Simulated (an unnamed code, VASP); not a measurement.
**Li2O: VASP beside the unnamed code**

File INCAR:

```
SYSTEM = Li2O
  PREC = Accurate
  ENCUT = 750
  EDIFF = 1E-6
  ISMEAR = 0
  SIGMA = 0.02
  LREAL = .FALSE.
  LASPH = .TRUE.
  NELM = 120
  ALGO = Normal
  ISIF = 2
  LWAVE = .FALSE.
  LCHARG = .FALSE.
  GGA = PS
  NBANDS = 13
  GGA_COMPAT = .FALSE.
```

Contents of KPOINTS:

```
regular mesh
0
G
  8 8 8
  0 0 0
```

Contents of POSCAR:

```
Li2O
1.0
    0.0000000000      2.3850437450      2.3850437450
    2.3850437450      0.0000000000      2.3850437450
    2.3850437450      2.3850437450      0.0000000000
Li O
2 1
Direct
    0.2500000000      0.2500000000      0.2500000000
    0.7500000000      0.7500000000      0.7500000000
    0.0000000000      0.0000000000      0.0000000000
```

Input for the unnamed code:

```yaml
crystal:
  lattice:
    - [0.0, 2.385043745, 2.385043745]
    - [2.385043745, 0.0, 2.385043745]
    - [2.385043745, 2.385043745, 0.0]
  atoms:
    - { symbol: Li, position: [0.25, 0.25, 0.25] }
    - { symbol: Li, position: [0.75, 0.75, 0.75] }
    - { symbol: O, position: [0.0, 0.0, 0.0] }
basis:
  ecutwfc: 420
kpoints:
  mp_grid: { grid: [8, 8, 8] }
hamiltonian:
  xc: pbesol
scf:
  occupations: { method: gaussian, width: 0.02 }
output:
  forces: true
  stress: true
  eigenvalues: true
```

Alike in both runs: task single point; functional PBEsol; k mesh 8 × 8 × 8; occupations gaussian, width 0.02 eV; no spin polarisation.

```csv
,VASP,unnamed code
version,VASP 6.6.1,unnamed code
potentials or method,"VASP PAW PBE potentials, release 64 (Li_sv, O), cutoff 750 eV","scalar-relativistic, plane waves, PAW"
valence electrons in the cell,12,12
```

```tsv
	VASP	unnamed code	unnamed code less VASP
gap on the k mesh at the Fermi level (eV)	4.49	4.49	-0.003
least direct gap on the mesh (eV)	4.49	4.49	-0.003
pressure (GPa)	-8.1	-8.0	+0.07
```

VASP's potentials were made for PBE, not for PBEsol.
